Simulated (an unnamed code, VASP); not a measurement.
**LaY3O6 in VASP and in the unnamed code**

```xyz
10
Lattice="3.7435 0.0000 0.0000 -1.8718 3.2420 0.0000 0.0000 0.0000 11.9389" Properties=species:S:1:pos:R:3 pbc="T T T"
La    0.0000    2.1613    1.4286
Y     1.8718    1.0807    4.5346
Y     1.8718    1.0807   10.3095
Y     0.0000    2.1613    7.4250
O     1.8718    1.0807    2.2341
O     1.8718    1.0807    8.0516
O     0.0000    2.1613    4.0099
O     0.0000    2.1613    9.7767
O     0.0000    0.0000   11.8453
O     0.0000    0.0000    6.0487
```

Alike in both runs: task single point; functional r2SCAN; k mesh 6 × 6 × 2; occupations gaussian, width 0.02 eV; no spin polarisation.

|  | VASP | unnamed code |
| --- | --- | --- |
| version | VASP 6.6.1 | unnamed code |
| potentials or method | VASP PAW PBE potentials, release 64 (La, Y_sv, O) | scalar-relativistic, plane waves, PAW |
| plane-wave cutoff (eV) | 660 | 500 |
| valence electrons in the cell | 80 | 80 |

|  | VASP | unnamed code | unnamed code less VASP |
| --- | --- | --- | --- |
| gap on the k mesh at the Fermi level (eV) | 4.48 | 4.47 | -0.007 |
| least direct gap on the mesh (eV) | 4.80 | 4.79 | -0.009 |
| pressure (GPa) | -2.4 | -2.1 | +0.29 |
| traceless stress, the component that is largest in VASP (GPa) | 0.06 | 0.01 | -0.052 |
| rms of the force components (eV/Å) | 0.012 | 0.013 | +0.0007 |

VASP's potentials were made for PBE, not for r2SCAN. Atom by atom the forces differ by 0.013 eV/Å (rms over components).

Spin-orbit coupling is off throughout.

Cost of the runs:

|  | VASP | unnamed code |
| --- | --- | --- |
| wall time | not given | 6.0 min |
| run on | 1 core | 1 thread |
| processor | virtual AMD Turin | Intel Xeon at 2.5 GHz (Skylake/Cascade Lake) |
| launch command | `mpirun -np 1 vasp_std > vasp.out` | `dft run input.yaml --threads 1 --pin off --max-ram 2560MiB --backend cpu --events-out ev --progress --plain --runs-dir out` |

Each run was timed once on a shared host, so it is rough. A run may also have computed things that aren't shown. The unnamed code was a development build.
